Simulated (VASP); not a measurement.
# GaSb: single point with PBE

GaSb:

```
CELL_PARAMETERS angstrom
-1.79048 2.68559 2.45051
1.79048 -2.68559 2.45051
1.79048 2.68559 -2.45051
ATOMIC_POSITIONS crystal
Ga 0.00000 0.00000 0.00000
Sb 0.50000 0.50000 0.00000
```

This cell differs from its parent crystal: strain +e along x and -e along y +0.0400, strain +e along z and -e/2 along x and y -0.1500.

* Program: VASP 6.6.1
* Task: single point
* Functional: PBE
* Potentials or basis: VASP PAW PBE potentials, release 64 (Ga_d, Sb)
* Cutoff: 520 eV
* k mesh: 16 × 16 × 16
* Occupations: gaussian, width 0.15 eV
* Spin: no spin polarisation

- Pressure: 9.6 GPa
- Band gap on the k mesh: zero (bands 9 and 10 overlap by 5.35 eV)

Stress tensor (GPa, compression positive):
```
-3.95  0.00  0.00
 0.00 -4.75  0.00
 0.00  0.00 37.65
```

Levels at points of the mesh, in eV from the Fermi level:
| k point | band 7 | band 8 | band 9 | band 10 | band 11 | band 12 |
| --- | --- | --- | --- | --- | --- | --- |
| (0.00, 0.00, 0.00) | -2.59 | -0.98 | -0.04 | 2.79 | 4.25 | 4.62 |
| (0.50, 0.00, 0.00) | -8.26 | 0.38 | 1.86 | 1.94 | 3.82 | 4.50 |
| (0.00, 0.50, 0.00) | -7.14 | -2.00 | -0.85 | -0.57 | 0.52 | 5.40 |
| (0.50, 0.50, 0.00) | -5.27 | -3.28 | -2.14 | -0.42 | 2.72 | 3.74 |
| (0.50, 0.50, 0.50) | -5.21 | -4.93 | -4.91 | -0.30 | 4.02 | 8.72 |

Wall time 2.7 min on 1 thread of AMD EPYC 9R45 96-Core Processor (Zen 5), with other jobs on the host, peak memory 0.54 GiB.

Caveat: the cell differs from its parent crystal (strain +e along x and -e along y +0.0400, strain +e along z and -e/2 along x and y -0.1500); the stress differs along the axes, from -5 to 38 GPa; spin-orbit coupling is left out, which moves the levels of the heavy elements.
